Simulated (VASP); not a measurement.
# Ti3S in VASP: single point with PBE

Aim: the single point of Ti3S with PBE.

Everything below comes from runs of VASP 6.6.1. Logs are shortened: lines on timing, memory, paths and dates and some standing lists are left out, and cuts for length are marked.

### 1 The cell of the first run

The cell holds a slab with vacuum, 4 atoms: a = 2.908 Å, b = 2.908 Å, c = 19.994 Å, α = 90.00°, β = 90.00°, γ = 120.00°.

### 2 Single point, PBE

The input, INCAR:

```
SYSTEM = Ti3S
ALGO = Normal ; DIPOL = 0.5 0.5 0.365
EDIFF = 1E-6 ; ENCUT = 400
GGA = PE ; GGA_COMPAT = .False.
IDIPOL = 3 ; ISIF = 2
ISMEAR = 0 ; LASPH = .True.
LCHARG = .True. ; LDIPOL = .True.
LELF = .True. ; LREAL = .False.
LVACPOTAV = .True. ; LVHAR = .True.
LWAVE = .False. ; NBANDS = 29
NELM = 120 ; NELMDL = -8
PREC = Accurate ; SIGMA = 0.1
```

The input, KPOINTS:

```
k-points
0
Gamma
  9 9 1
  0 0 0
```

The input, POSCAR:

```
Ti3S
1.0
    2.9075446924      0.0000000000      0.0000000000
   -1.4537723462      2.5180075663      0.0000000000
    0.0000000000      0.0000000000     19.9935258682
Ti S
3 1
Direct
    0.6666666667      0.3333333333      0.2000647623
    0.3333333333      0.6666666667      0.3124429313
    0.0000000000      0.0000000000      0.4248138084
    0.0000000000      0.3333333333      0.5237501469
```

Potentials or basis: VASP PAW PBE potentials, release 64 (Ti_sv, S).

Started as:

```sh
cat potpaw_PBE.64/Ti_sv/POTCAR potpaw_PBE.64/S/POTCAR > POTCAR
mpirun -np 1 vasp_std > vasp.out
```

OUTCAR:

```text
SYSTEM = Ti3S
   EDIFF = 1E-6
   ENCUT = 400
   GGA = PE
   ISIF = 2
   ISMEAR = 0
   LASPH = .True.
   LREAL = .False.
   NELM = 120
   NELMDL = -8
   PREC = Accurate

 ion  position               nearest neighbor table
   1  0.667  0.333  0.200-   2 2.80   2 2.80   2 2.80
   2  0.333  0.667  0.312-   3 2.80   3 2.80   3 2.80   1 2.80   1 2.80   1 2.80
   3  0.000  0.000  0.425-   4 2.20   4 2.77   2 2.80   2 2.80   2 2.80
   4  0.000  0.333  0.524-   3 2.20   3 2.77

  LATTYP: Found a hexagonal cell.
 ALAT       =     2.9075446924
 C/A-ratio  =     6.8764294219

  Lattice vectors:

 A1 = (   2.9075446924,   0.0000000000,   0.0000000000)
 A2 = (  -1.4537723462,   2.5180075663,   0.0000000000)
 A3 = (   0.0000000000,   0.0000000000,  19.9935258682)

Analysis of symmetry for initial positions (statically):
=====================================================================
 Subroutine PRICEL returns:
 Original cell was already a primitive cell.

 Routine SETGRP: Setting up the symmetry group for a
 hexagonal supercell.

 Subroutine GETGRP returns: Found  1 space group operations
 (whereof  1 operations were pure point group operations)
 out of a pool of 24 trial point group operations.

The static configuration has the point symmetry C_1 .

Analysis of symmetry for dynamics (positions and initial velocities):
=====================================================================
 Subroutine PRICEL returns:
 Original cell was already a primitive cell.

 Routine SETGRP: Setting up the symmetry group for a
 hexagonal supercell.

 Subroutine GETGRP returns: Found  1 space group operations
 (whereof  1 operations were pure point group operations)
 out of a pool of 24 trial point group operations.

The dynamic configuration has the point symmetry C_1 .

 Subroutine INISYM returns: Found  1 space group operations
 (whereof  1 operations are pure point group operations),
 and found     1 'primitive' translations

----------------------------------------------------------------------------------------

                                     Primitive cell

  volume of cell :     146.3770

  direct lattice vectors                    reciprocal lattice vectors
     2.907544692  0.000000000  0.000000000     0.343932804  0.198569697  0.000000000
    -1.453772346  2.518007566  0.000000000     0.000000000  0.397139394  0.000000000
     0.000000000  0.000000000 19.993525868     0.000000000  0.000000000  0.050016191

  length of vectors
     2.907544692  2.907544692 19.993525868     0.397139394  0.397139394  0.050016191

  position of ions in fractional coordinates (direct lattice)
     0.666666667  0.333333333  0.200064762
     0.333333333  0.666666667  0.312442931
     0.000000000  0.000000000  0.424813808
     0.000000000  0.333333333  0.523750147

  ion indices of the primitive-cell ions
   primitive index   ion index
                 1           1
                 2           2
                 3           3
                 4           4

----------------------------------------------------------------------------------------

 KPOINTS: k-points

Automatic generation of k-mesh.
 Grid dimensions read from file:
 generate k-points for:    9    9    1

 Generating k-lattice:

  Cartesian coordinates                     Fractional coordinates (reciprocal lattice)
     0.038214756  0.022063300  0.000000000     0.111111111  0.000000000  0.000000000
     0.000000000  0.044126599  0.000000000     0.000000000  0.111111111  0.000000000
     0.000000000  0.000000000  0.050016191     0.000000000  0.000000000  1.000000000

  Length of vectors
     0.044126599  0.044126599  0.050016191

  Shift w.r.t. Gamma in fractional coordinates (k-lattice)
     0.000000000  0.000000000  0.000000000

 Subroutine IBZKPT returns following result:
 ===========================================

 Found     41 irreducible k-points:

 Following reciprocal coordinates:
            Coordinates               Weight
  0.000000  0.000000  0.000000      1.000000
  0.111111 -0.000000  0.000000      2.000000
  0.000000  0.111111  0.000000      2.000000
 -0.111111  0.111111  0.000000      2.000000
  0.222222  0.000000  0.000000      2.000000
  0.000000  0.222222  0.000000      2.000000
[... 16 lines left out ...]
  0.333333  0.111111  0.000000      2.000000
 -0.111111  0.444444  0.000000      2.000000
 [... further k-points ...]
   k-points           NKPTS =     41   k-points in BZ     NKDIM =     41   number of bands    NBANDS=     29
   number of dos      NEDOS =    301   number of ions     NIONS =      4
   total plane-waves  NPLWV =  56000
   dimension x,y,z NGX =    20 NGY =   20 NGZ =  140
   dimension x,y,z NGXF=    40 NGYF=   40 NGZF=  280
   ions per type =               3   1
   NGX,Y,Z   is equivalent  to a cutoff of  11.44, 11.44, 11.64 a.u.
   NGXF,Y,Z  is equivalent  to a cutoff of  22.87, 22.87, 23.28 a.u.
 SYSTEM =  Ti3S
   PREC   = accura    normal or accurate (medium, high low for compatibility)
   ISTART =      0    job   : 0-new  1-cont  2-samecut
   ICHARG =      2    charge: 1-file 2-atom 10-const
   ISPIN  =      1    spin polarized calculation?
   LNONCOLLINEAR =      F non collinear calculations
   LSORBIT =      F    spin-orbit coupling
   LASPH  =      T    aspherical Exc in radial PAW
   ENCUT  =  400.0 eV  29.40 Ry    5.42 a.u.   4.74  4.74 32.60*2*pi/ulx,y,z
   NELM   =    120;   NELMIN=  2; NELMDL= -8     # of ELM steps
   EDIFF  = 0.1E-05   stopping-criterion for ELM
   LREAL  =      F    real-space projection
   EDIFFG = 0.1E-04   stopping-criterion for IOM
   NSW    =      0    number of steps for IOM
   IBRION =     -1    ionic relax: 0-MD 1-quasi-New 2-CG
   NFREE  =      0    steps in history (QN), initial steepest desc. (CG)
   ISIF   =      2    stress and relaxation
   ISYM   =      2    0-nonsym 1-usesym 2-fastsym
   POTIM  = 0.5000    time-step for ionic-motion
   TEBEG  =    0.0;   TEEND  =   0.0 temperature during run
   PSTRESS=    0.0 pullay stress
   NELECT =      42.0000    total number of electrons
   NUPDOWN=      -1.0000    fix difference up-down
   EMIN   =  10.00;   EMAX   =-10.00  energy-range for DOS
   EFERMI =   0.00;   METHOD = LEGACY
   ISMEAR =     0;   SIGMA  =   0.10  broadening in eV -4-tet -1-fermi 0-gaus
   EFERMI_NEDOS =   21; number of points for ismear=-14 and -15
   IALGO  =     38    algorithm
   IMIX   =      4    mixing-type and parameters
     AMIX     =   0.40;   BMIX     =  1.00
     AMIX_MAG =   1.60;   BMIX_MAG =  1.00
  volume/ion in A,a.u.               =      36.59       246.95
  Fermi-wavevector in a.u.,A,eV,Ry     =   1.079776  2.040481 15.863252  1.165916
  Thomas-Fermi vector in A             =   2.215750
   LORBIT       =      0    0 simple, 1 ext, 2 COOP (PROOUT), +10 PAW based schemes
   GGA     = PE    functional components
   LHFCALC =     F    Hartree Fock is set to
   AEXX    =    0.0000 exact exchange contribution
   IVDW    =     0    specifies the selected vdW correction
   LEPSILON=     F    determine dielectric tensor
   LRPA    =     F    only Hartree local field effects (RPA)
 non-spin polarized calculation
 Gauss-broadening in eV      SIGMA  =   0.10
  energy-cutoff  :      400.00
  volume of cell :      146.38
 maximum number of plane-waves:      2670
   NGX =  9   NGY =  9   NGZ = 65

 dipolmoment           0.000000      0.000000     -0.014171 electrons x Angstroem

 number of electron      41.9999998 magnetization

 dipolmoment           0.000000      0.000000      0.029957 electrons x Angstroem

 Free energy of the ion-electron system (eV)
  ---------------------------------------------------
  ext. energy  EPLUGINS =         0.00000000
  ---------------------------------------------------
  free energy    TOTEN  =       -27.01686297 eV

  energy without entropy =      -26.98938476  energy(sigma->0) =      -27.00312386

 E-fermi :   1.1699     XC(G=0):  -5.9885

 val. band max:        1.1625835259   @ k =  -0.2222   0.4444   0.0000
 cond. band min:       1.1885471158   @ k =   0.3333  -0.1111   0.0000
 fundamental gap:      0.0259635899
 Fermi energy:         1.1698623540

 k-point     1 :       0.0000    0.0000    0.0000
  band No.  band energies     occupation
      1     -55.6634      2.00000
      2     -55.5288      2.00000
      3     -55.2996      2.00000
      4     -32.1035      2.00000
      5     -31.8896      2.00000
      6     -31.6276      2.00000
[... 21 lines left out ...]
     28       2.9937      0.00000
     29       3.5937      0.00000

 k-point     2 :       0.1111   -0.0000    0.0000
  band No.  band energies     occupation
      1     -55.6532      2.00000
      2     -55.5184      2.00000
      3     -55.2918      2.00000
      4     -32.0836      2.00000
      5     -31.8867      2.00000
      6     -31.6915      2.00000
[... 21 lines left out ...]
     28       2.9007      0.00000
     29       3.4806      0.00000

 k-point     3 :       0.0000    0.1111    0.0000
  band No.  band energies     occupation
      1     -55.6532      2.00000
      2     -55.5183      2.00000
      3     -55.2918      2.00000
      4     -32.0834      2.00000
      5     -31.8860      2.00000
      6     -31.6882      2.00000
[... 21 lines left out ...]
     28       2.9360      0.00000
     29       3.5112      0.00000

 k-point     4 :      -0.1111    0.1111    0.0000
  band No.  band energies     occupation
      1     -55.6532      2.00000
      2     -55.5183      2.00000
      3     -55.2917      2.00000
      4     -32.0833      2.00000
      5     -31.8862      2.00000
      6     -31.6882      2.00000
[... 597 lines left out ...]
     28       3.3470      0.00000
     29       3.6534      0.00000

 k-point    23 :       0.3333    0.1111    0.0000
  band No.  band energies     occupation
      1     -55.5833      2.00000
      2     -55.4456      2.00000
      3     -55.2373      2.00000
      4     -32.1029      2.00000
      5     -32.0141      2.00000
      6     -31.9799      2.00000
[... 21 lines left out ...]
     28       3.7198      0.00000
     29       4.2351      0.00000

 k-point    24 :      -0.1111    0.4444    0.0000
  band No.  band energies     occupation
      1     -55.5833      2.00000
      2     -55.4451      2.00000
      3     -55.2373      2.00000
      4     -32.0965      2.00000
      5     -31.9911      2.00000
      6     -31.9695      2.00000
[... 21 lines left out ...]
     28       3.7720      0.00000
     29       4.1915      0.00000

 [... further k-points ...]

------------------------ aborting loop because EDIFF is reached ----------------------------------------

  FORCE on cell =-STRESS in cart. coord.  units (eV):
  Direction    XX          YY          ZZ          XY          YZ          ZX
  --------------------------------------------------------------------------------------
  -------------------------------------------------------------------------------------
  Total        1.7384051      1.9593858      1.0384100     -0.5588502      1.8771592     -1.1453801
  in kB       19.0278077     21.4465637     11.3659726     -6.1169247     20.5465480    -12.5368206
  external PRESSURE =      17.2801147 kB  Pullay stress =       0.0000000 kB

 VOLUME and BASIS-vectors are now :
 -----------------------------------------------------------------------------
  energy-cutoff  :      400.00
  volume of cell :      146.38
      direct lattice vectors                 reciprocal lattice vectors
     2.907544692  0.000000000  0.000000000     0.343932804  0.198569697  0.000000000
    -1.453772346  2.518007566  0.000000000     0.000000000  0.397139394  0.000000000
     0.000000000  0.000000000 19.993525868     0.000000000  0.000000000  0.050016191

 POSITION                                       TOTAL-FORCE (eV/Angst)
 -----------------------------------------------------------------------------------
      1.45377      0.83934      4.00000         0.013501      0.000167      0.069302
     -0.00000      1.67867      6.24684        -0.016868      0.020282     -0.735607
      0.00000      0.00000      8.49353         0.571681     -0.994558      0.665601
     -0.48459      0.83934     10.47161        -0.568314      0.974110      0.000704
 -----------------------------------------------------------------------------------
    total drift:                               -0.000048      0.000052      0.000188

  FREE ENERGIE OF THE ION-ELECTRON SYSTEM (eV)
  ---------------------------------------------------
  free  energy   TOTEN  =       -27.0168629689 eV

  energy  without entropy=      -26.9893847592  energy(sigma->0) =      -27.00312386

 vacuum level on the upper side and lower side of the slab         6.421         5.679
```

Wall time 5 min (1 thread of Intel Xeon 8481C, shared host); peak memory 0.28 GiB.

What came out:

```yaml
Free_energy: -27.0169 eV
Largest_force: 1.326 eV/Å
Band_gap_on_the_k_mesh: zero (bands 21 and 22 overlap by 1.02 eV)
```

Forces on the atoms (eV/Å):
```
Ti   0.014  0.000  0.069
Ti  -0.017  0.020 -0.736
Ti   0.572 -0.995  0.666
S   -0.568  0.974  0.001
```

The gap in the log of VASP goes by the Fermi energy; the results here count the filled bands.